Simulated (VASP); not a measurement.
# Ge (R-3) in VASP: relaxation of cell and atoms with PBE

Aim: the relaxation of cell and atoms of Ge with PBE.

Program: VASP 6.6.1. These are calculated values, not measurements. Logs are shortened: lines on timing, memory, paths and dates and some standing lists are left out, and cuts for length are marked.

### 1 The cell of the first run

Symmetry: R-3, No. 148, trigonal system. Conventional cell: a = 10.025 Å, b = 10.025 Å, c = 5.966 Å, α = 90.00°, β = 90.00°, γ = 120.00°. Within 3.5 Å of Ge (site symmetry 3) lie 5 Ge at 2.53 to 3.41 Å. Ge (site symmetry 1) has 4 Ge at 2.50 to 2.54 Å within 3.3 Å.

### 2 Relaxation of cell and atoms, PBE

INCAR reads:

```
SYSTEM = Ge
PREC     = Accurate       ! precision mode
ENCUT    = 600            ! plane-wave cutoff, eV
EDIFF    = 1E-6           ! SCF threshold, eV
ISMEAR   = 0              ! smearing method
SIGMA    = 0.1            ! smearing width, eV
LREAL    = .FALSE.        ! projectors in reciprocal space
LASPH    = .TRUE.         ! aspherical terms in the spheres
NELM     = 100            ! most SCF steps
ALGO     = Normal         ! electronic algorithm
ISIF     = 3              ! what is computed and relaxed
LWAVE    = .FALSE.        ! write WAVECAR
LCHARG   = .FALSE.        ! write CHGCAR
GGA      = PE             ! functional
IBRION   = 2              ! ionic algorithm
NSW      = 100            ! ionic steps
EDIFFG   = -0.01          ! ionic threshold
KPAR     = 4
```

KPOINTS reads:

```
regular mesh
0
G
  9 9 9
  0 0 0
```

POSCAR reads:

```
Ge
1.0
    5.0124018495      2.8939115571      1.9886385167
   -5.0124018495      2.8939115571      1.9886385167
    0.0000000000     -5.7878231142      1.9886385167
Ge
8
Direct
    0.7144810000      0.7144810000      0.7144810000
    0.2855190000      0.2855190000      0.2855190000
    0.0269300000      0.7217670000      0.5300530000
    0.5300530000      0.0269300000      0.7217670000
    0.7217670000      0.5300530000      0.0269300000
    0.9730700000      0.2782330000      0.4699470000
    0.4699470000      0.9730700000      0.2782330000
    0.2782330000      0.4699470000      0.9730700000
```

Potentials or basis: VASP PAW PBE potentials, release 64 (Ge_d).

Command:

```console
$ cat potpaw_PBE.64/Ge_d/POTCAR > POTCAR
$ mpirun -np 4 vasp_std > vasp.out
```

OUTCAR:

```text
SYSTEM = Ge
   PREC = Accurate
   ENCUT = 600
   EDIFF = 1E-6
   ISMEAR = 0
   LREAL = .FALSE.
   LASPH = .TRUE.
   NELM = 100
   ISIF = 3
   GGA = PE
   IBRION = 2
   NSW = 100
   EDIFFG = -0.01

 ion  position               nearest neighbor table
   1  0.714  0.714  0.714-   4 2.53   3 2.53   5 2.53   2 2.56
   2  0.286  0.286  0.286-   7 2.53   6 2.53   8 2.53   1 2.56
   3  0.027  0.722  0.530-   6 2.50   1 2.53   4 2.54   5 2.54
   4  0.530  0.027  0.722-   7 2.50   1 2.53   5 2.54   3 2.54
   5  0.722  0.530  0.027-   8 2.50   1 2.53   4 2.54   3 2.54
   6  0.973  0.278  0.470-   3 2.50   2 2.53   7 2.54   8 2.54
   7  0.470  0.973  0.278-   4 2.50   2 2.53   8 2.54   6 2.54
   8  0.278  0.470  0.973-   5 2.50   2 2.53   7 2.54   6 2.54

  LATTYP: Found a trigonal (rhomboedric) cell.
 ALAT       =     6.1199329695
 COS(alpha) =    -0.3416166146

  Lattice vectors:

 A1 = (   5.0124018495,   2.8939115571,   1.9886385167)
 A2 = (  -5.0124018495,   2.8939115571,   1.9886385167)
 A3 = (   0.0000000000,  -5.7878231142,   1.9886385167)

Analysis of symmetry for initial positions (statically):
=====================================================================
 Subroutine PRICEL returns:
 Original cell was already a primitive cell.

 Routine SETGRP: Setting up the symmetry group for a
 trigonal (rhombohedral) supercell.

 Subroutine GETGRP returns: Found  6 space group operations
 (whereof  6 operations were pure point group operations)
 out of a pool of 12 trial point group operations.

The static configuration has the point symmetry S_6 .

Analysis of symmetry for dynamics (positions and initial velocities):
=====================================================================
 Subroutine PRICEL returns:
 Original cell was already a primitive cell.

 Routine SETGRP: Setting up the symmetry group for a
 trigonal (rhombohedral) supercell.

 Subroutine GETGRP returns: Found  6 space group operations
 (whereof  6 operations were pure point group operations)
 out of a pool of 12 trial point group operations.

The dynamic configuration has the point symmetry S_6 .

 Subroutine INISYM returns: Found  6 space group operations
 (whereof  6 operations are pure point group operations),
 and found     1 'primitive' translations

----------------------------------------------------------------------------------------

                                     Primitive cell

  volume of cell :     173.0766

  direct lattice vectors                    reciprocal lattice vectors
     5.012401849  2.893911557  1.988638517     0.099752577  0.057592177  0.167618866
    -5.012401849  2.893911557  1.988638517    -0.099752577  0.057592177  0.167618866
     0.000000000 -5.787823114  1.988638517     0.000000000 -0.115184354  0.167618866

  length of vectors
     6.119932970  6.119932970  6.119932970     0.203380234  0.203380234  0.203380234

  position of ions in fractional coordinates (direct lattice)
     0.714481000  0.714481000  0.714481000
     0.285519000  0.285519000  0.285519000
     0.026930000  0.721767000  0.530053000
     0.530053000  0.026930000  0.721767000
     0.721767000  0.530053000  0.026930000
     0.973070000  0.278233000  0.469947000
     0.469947000  0.973070000  0.278233000
     0.278233000  0.469947000  0.973070000

  ion indices of the primitive-cell ions
   primitive index   ion index
                 1           1
                 2           2
                 3           3
                 4           4
                 5           5
                 6           6
                 7           7
                 8           8

----------------------------------------------------------------------------------------

 KPOINTS: regular mesh

Automatic generation of k-mesh.
 Grid dimensions read from file:
 generate k-points for:    9    9    9

 Generating k-lattice:

  Cartesian coordinates                     Fractional coordinates (reciprocal lattice)
     0.011083620  0.006399131  0.018624318     0.111111111  0.000000000  0.000000000
    -0.011083620  0.006399131  0.018624318     0.000000000  0.111111111  0.000000000
     0.000000000 -0.012798262  0.018624318     0.000000000  0.000000000  0.111111111

  Length of vectors
     0.022597804  0.022597804  0.022597804

  Shift w.r.t. Gamma in fractional coordinates (k-lattice)
     0.000000000  0.000000000  0.000000000

 Subroutine IBZKPT returns following result:
 ===========================================

 Found    125 irreducible k-points:

 Following reciprocal coordinates:
            Coordinates               Weight
  0.000000  0.000000  0.000000      1.000000
  0.111111 -0.000000  0.000000      6.000000
  0.222222 -0.000000  0.000000      6.000000
  0.333333 -0.000000  0.000000      6.000000
  0.444444 -0.000000  0.000000      6.000000
  0.111111  0.111111  0.000000      6.000000
[... 16 lines left out ...]
  0.444444  0.222222  0.000000      6.000000
 -0.444444  0.000000 -0.222222      6.000000
 [... further k-points ...]
   k-points           NKPTS =    125   k-points in BZ     NKDIM =    125   number of bands    NBANDS=     67
   number of dos      NEDOS =    301   number of ions     NIONS =      8
   total plane-waves  NPLWV = 125000
   dimension x,y,z NGX =    50 NGY =   50 NGZ =   50
   dimension x,y,z NGXF=   100 NGYF=  100 NGZF=  100
   ions per type =               8
   NGX,Y,Z   is equivalent  to a cutoff of  13.58, 13.58, 13.58 a.u.
   NGXF,Y,Z  is equivalent  to a cutoff of  27.16, 27.16, 27.16 a.u.
 SYSTEM =  Ge
   PREC   = accura    normal or accurate (medium, high low for compatibility)
   ISTART =      0    job   : 0-new  1-cont  2-samecut
   ICHARG =      2    charge: 1-file 2-atom 10-const
   ISPIN  =      1    spin polarized calculation?
   LNONCOLLINEAR =      F non collinear calculations
   LSORBIT =      F    spin-orbit coupling
   LASPH  =      T    aspherical Exc in radial PAW
   ENCUT  =  600.0 eV  44.10 Ry    6.64 a.u.  12.22 12.22 12.22*2*pi/ulx,y,z
   NELM   =    100;   NELMIN=  2; NELMDL= -5     # of ELM steps
   EDIFF  = 0.1E-05   stopping-criterion for ELM
   LREAL  =      F    real-space projection
   EDIFFG = -.1E-01   stopping-criterion for IOM
   NSW    =    100    number of steps for IOM
   IBRION =      2    ionic relax: 0-MD 1-quasi-New 2-CG
   NFREE  =      1    steps in history (QN), initial steepest desc. (CG)
   ISIF   =      3    stress and relaxation
   ISYM   =      2    0-nonsym 1-usesym 2-fastsym
   POTIM  = 0.5000    time-step for ionic-motion
   TEBEG  =    0.0;   TEEND  =   0.0 temperature during run
   PSTRESS=    0.0 pullay stress
   NELECT =     112.0000    total number of electrons
   NUPDOWN=      -1.0000    fix difference up-down
   EMIN   =  10.00;   EMAX   =-10.00  energy-range for DOS
   EFERMI =   0.00;   METHOD = LEGACY
   ISMEAR =     0;   SIGMA  =   0.10  broadening in eV -4-tet -1-fermi 0-gaus
   EFERMI_NEDOS =   21; number of points for ismear=-14 and -15
   IALGO  =     38    algorithm
   IMIX   =      4    mixing-type and parameters
     AMIX     =   0.40;   BMIX     =  1.00
     AMIX_MAG =   1.60;   BMIX_MAG =  1.00
  volume/ion in A,a.u.               =      21.63       146.00
  Fermi-wavevector in a.u.,A,eV,Ry     =   1.416016  2.675882 27.281051  2.005101
  Thomas-Fermi vector in A             =   2.537394
   LORBIT       =      0    0 simple, 1 ext, 2 COOP (PROOUT), +10 PAW based schemes
   GGA     = PE    functional components
   LHFCALC =     F    Hartree Fock is set to
   AEXX    =    0.0000 exact exchange contribution
   IVDW    =     0    specifies the selected vdW correction
   LEPSILON=     F    determine dielectric tensor
   LRPA    =     F    only Hartree local field effects (RPA)
 conjugate gradient relaxation of ions
 non-spin polarized calculation
 Gauss-broadening in eV      SIGMA  =   0.10
  energy-cutoff  :      600.00
  volume of cell :      173.08
 maximum number of plane-waves:      5794
 NGX is ok and might be reduce to    50

--------------------------------------- Ionic step        1  -------------------------------------------

 number of electron     112.0000001 magnetization

 Free energy of the ion-electron system (eV)
  ---------------------------------------------------
  ext. energy  EPLUGINS =         0.00000000
  ---------------------------------------------------
  free energy    TOTEN  =       -34.98158910 eV

  energy without entropy =      -34.97518813  energy(sigma->0) =      -34.97838862

------------------------ aborting loop because EDIFF is reached ----------------------------------------

  FORCE on cell =-STRESS in cart. coord.  units (eV):
  Direction    XX          YY          ZZ          XY          YZ          ZX
  --------------------------------------------------------------------------------------
  -------------------------------------------------------------------------------------
  Total       -0.0153354     -0.0153354      0.0257207     -0.0000003     -0.0000000      0.0000000
  in kB       -0.1419608     -0.1419608      0.2380979     -0.0000025     -0.0000000      0.0000000
  external PRESSURE =      -0.0152746 kB  Pullay stress =       0.0000000 kB
[... 153 lines left out ...]
  energy  without entropy=      -34.9761784787  energy(sigma->0) =      -34.97936268

--------------------------------------- Ionic step        5  -------------------------------------------

 number of electron     112.0000004 magnetization

 Free energy of the ion-electron system (eV)
  ---------------------------------------------------
  ext. energy  EPLUGINS =         0.00000000
  ---------------------------------------------------
  free energy    TOTEN  =       -34.98265005 eV

  energy without entropy =      -34.97632672  energy(sigma->0) =      -34.97948839

 E-fermi :   5.2310     XC(G=0): -10.3714

 val. band max:        5.2283247019   @ k =   0.4444   0.4444   0.3333
 cond. band min:       5.2359505998   @ k =  -0.3333   0.4444   0.3333
 fundamental gap:      0.0076258979
 Fermi energy:         5.2310034393

 k-point     1 :       0.0000    0.0000    0.0000
  band No.  band energies     occupation
      1     -19.4889      2.00000
      2     -19.4889      2.00000
      3     -19.4846      2.00000
      4     -19.4731      2.00000
      5     -19.4731      2.00000
      6     -19.4573      2.00000
[... 1669 lines left out ...]
     66       9.8465      0.00000
     67      10.7639      0.00000

 [... further k-points ...]

------------------------ aborting loop because EDIFF is reached ----------------------------------------

  FORCE on cell =-STRESS in cart. coord.  units (eV):
  Direction    XX          YY          ZZ          XY          YZ          ZX
  --------------------------------------------------------------------------------------
  -------------------------------------------------------------------------------------
  Total       -0.0073384     -0.0073384      0.0156070     -0.0000003      0.0000000     -0.0000000
  in kB       -0.0680600     -0.0680600      0.1447479     -0.0000031      0.0000000     -0.0000000
  external PRESSURE =       0.0028760 kB  Pullay stress =       0.0000000 kB
[... 23 lines left out ...]
  FREE ENERGIE OF THE ION-ELECTRON SYSTEM (eV)
  ---------------------------------------------------
  free  energy   TOTEN  =       -34.9826500496 eV

  energy  without entropy=      -34.9763267206  energy(sigma->0) =      -34.97948839

 reached required accuracy - stopping structural energy minimisation
```

It took 14 min on 4 MPI ranks of AMD EPYC 9R45 (Zen 5), shared host; peak memory 1.2 GiB.

What came out:

| Item | Value |
| --- | --- |
| Free energy | -34.9827 eV |
| Relaxed volume | 21.59 Å³/atom |
| Relaxed cell | a = 6.114 Å, b = 6.114 Å, c = 6.114 Å, α = 109.95°, β = 109.95°, γ = 109.95° |
| Space group after relaxing (to 0.1 Å) | R-3 (No. 148) |
| Energy gained by relaxing | 0.1 meV/atom |
| Ionic steps | 5 |
| Pressure after relaxing | 0.0 GPa |
| Largest force after relaxing | 0.006 eV/Å |
| Band gap on the k mesh | zero (bands 56 and 57 overlap by 0.38 eV) |

Forces on the atoms (eV/Å):
```
Ge   0.000  0.000 -0.006
Ge   0.000  0.000  0.006
Ge   0.002 -0.001  0.000
Ge   0.000  0.002  0.000
Ge  -0.002 -0.001  0.000
Ge  -0.002  0.001  0.000
Ge   0.000 -0.002  0.000
Ge   0.002  0.001  0.000
```

Step by step:
| step | energy change (eV) | largest force (eV/Å) | pressure (GPa) | volume (Å³) |
| --- | --- | --- | --- | --- |
| 1 | 0.0000 | 0.0598 | 0.00 | 173.08 |
| 2 | -0.0008 | 0.0263 | -0.04 | 173.07 |
| 3 | -0.0010 | 0.0056 | -0.08 | 173.07 |
| 4 | -0.0010 | 0.0032 | -0.08 | 173.07 |
| 5 | -0.0011 | 0.0063 | 0.00 | 172.75 |

Final structure:
```xyz
8
Lattice="5.0069 2.8907 1.9892 -5.0069 2.8907 1.9892 0.0000 -5.7815 1.9892" Properties=species:S:1:pos:R:3 pbc="T T T"
Ge    0.0000    0.0000    4.2646
Ge    0.0000    0.0000    1.7031
Ge   -3.4828   -0.8965    2.5463
Ge    2.5178   -2.5680    2.5463
Ge    0.9650    3.4645    2.5463
Ge    3.4828    0.8965    3.4214
Ge   -2.5178    2.5680    3.4214
Ge   -0.9650   -3.4645    3.4214
```

Caveat: semilocal functionals underestimate gaps, and a narrow one can read as zero.
